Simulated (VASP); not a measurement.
Write the native input for VASP 6.6.1 that does the following.

```
Task                   : relaxation of cell and atoms
Functional             : PBE
Potentials or basis    : VASP PAW PBE potentials, release 64 (Hf_pv, Ti_sv, N)
Cutoff                 : 600 eV
k mesh                 : 4 × 4 × 4
Occupations            : gaussian, width 0.2 eV
Spin                   : collinear spin
Starting moments       : [0.0, 0.0, 0.0, 1.0, 0.0, 0.0, 0.0] μB
Dipole correction      : no
Further INCAR settings : ALGO = Normal; EDIFF = 1e-07; IBRION = 2; EDIFFG = -0.08; NSW = 36; ISIF = 3
```

The structure of Hf3TiN3 lies in POSCAR:

```
Hf3TiN3
1.0
    4.7386315000      0.0000000000      0.0000000000
    0.0000000000      4.7386315000      0.0000000000
    0.0000000000      0.0000000000      4.7386315000
Hf Ti N
3 1 3
Direct
    0.0000000000      0.5000000000      0.5000000000
    0.5000000000      0.0000000000      0.5000000000
    0.5000000000      0.5000000000      0.0000000000
    0.0000000000      0.0000000000      0.0000000000
    0.5000000000      0.0000000000      0.0000000000
    0.0000000000      0.5000000000      0.0000000000
    0.0000000000      0.0000000000      0.5000000000
```

The cell was generated, and may not be a known phase.

These files were run (other wordings do the same):

INCAR

```
PREC = Accurate
ENCUT = 600
EDIFF = 1E-7
ISMEAR = 0
SIGMA = 0.2
LREAL = False
LASPH = True
NELM = 150
ALGO = Normal
ISIF = 3
LWAVE = False
LCHARG = False
ISPIN = 2
MAGMOM = 0 0 0 1 0 0 0
LORBIT = 11
LMAXMIX = 4
GGA = PE
IBRION = 2
NSW = 36
EDIFFG = -0.08
```

KPOINTS

```
regular mesh
0
Gamma
  4 4 4
```

Potentials or basis: VASP PAW PBE potentials, release 64 (Hf_pv, Ti_sv, N).

Launch:

```console
$ cat potpaw_PBE.64/Hf_pv/POTCAR potpaw_PBE.64/Ti_sv/POTCAR potpaw_PBE.64/N/POTCAR > POTCAR
$ mpirun -np 1 vasp_std > vasp.out
```

Results of the run:

```
Relaxed volume                                        : 12.74 Å³/atom
Relaxed cell                                          : a = 4.468 Å, b = 4.468 Å, c = 4.468 Å, α = 90.00°, β = 90.00°, γ = 90.00°
Space group after relaxing (to 0.1 Å)                 : Pm-3m (No. 221)
Energy gained by relaxing                             : 253.2 meV/atom
Ionic steps                                           : 4
Pressure after relaxing                               : -0.6 GPa
Net moment                                            : 0.00 μB per cell
Valence electrons inside the program's atomic spheres : Hf 8.58; Ti 10.21; N 3.71
```

Caveat: the volume moved by over 15 % at a fixed basis, so the end points are rough.

It took 10 min on 1 thread of Intel(R) Xeon(R) Platinum 8259CL CPU @ 2.50GHz (Skylake/Cascade Lake), with other jobs on the host, peak memory 0.34 GiB.
